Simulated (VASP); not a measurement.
The system is Sm3O.

```xyz
4
Lattice="5.8718 0.0000 0.0000 -2.9359 5.0852 0.0000 0.0000 0.0000 3.4855" Properties=species:S:1:pos:R:3 pbc="T T T"
Sm    2.9359    0.0000    0.0000
Sm   -1.4680    2.5426    0.0000
Sm    1.4680    2.5426    0.0000
O     0.0000    0.0000    0.0000
```

The cell was generated, and may not be a known phase.

| Property | Result |
| --- | --- |
| Program | VASP 6.6.1 |
| Task | relaxation of cell and atoms |
| Functional | PBE |
| Potentials or basis | VASP PAW PBE potentials, release 64 (Sm_3, O), 4f in core |
| Cutoff | 600 eV |
| k mesh | 12 × 12 × 14 |
| Occupations | gaussian, width 0.1 eV |
| Spin | no spin polarisation |

At the start: pressure 0.6 GPa; volume 26.02 Å³/atom.

Problem. Where does the relaxation end?

Solution. Over 6 steps the energy falls by 5.3 meV/atom and the volume is 26.78 Å³/atom (+2.9 %); space group P6/mmm (No. 191, to 0.1 Å) before and after.

Step by step:
```tsv
step	energy change (eV)	largest force (eV/Å)	pressure (GPa)	volume (Å³)
1	0.0000	0.0000	0.59	104.07
2	-0.0167	0.0000	0.35	105.51
3	-0.0208	0.0000	0.15	106.82
4	-0.0208	0.0000	0.17	106.72
5	-0.0210	0.0000	-0.07	107.26
6	-0.0211	0.0000	0.00	107.10
```

Final structure:
```cif
data_structure
_symmetry_space_group_name_H-M 'P 1'
_symmetry_Int_Tables_number 1
_cell_length_a 5.8646
_cell_length_b 5.8646
_cell_length_c 3.5959
_cell_angle_alpha 90.000
_cell_angle_beta 90.000
_cell_angle_gamma 120.000
_cell_volume 107.10
loop_
_atom_site_label
_atom_site_type_symbol
_atom_site_fract_x
_atom_site_fract_y
_atom_site_fract_z
_atom_site_occupancy
Sm1 Sm 0.50000 0.00000 0.00000 1
Sm2 Sm 0.00000 0.50000 0.00000 1
Sm3 Sm 0.50000 0.50000 0.00000 1
O1 O 0.00000 0.00000 0.00000 1
```

Caveat: the highest band is partly filled, so the run has too few bands; the run has no spin polarisation.

The PBE cell relaxation behind this (4 atoms in its input) took 29 min on one MPI rank of Intel Xeon Platinum 8259CL (Skylake/Cascade Lake). Launch command: `mpirun -np 1 vasp_std > vasp.out`. The host was shared with other jobs, which can slow a run.
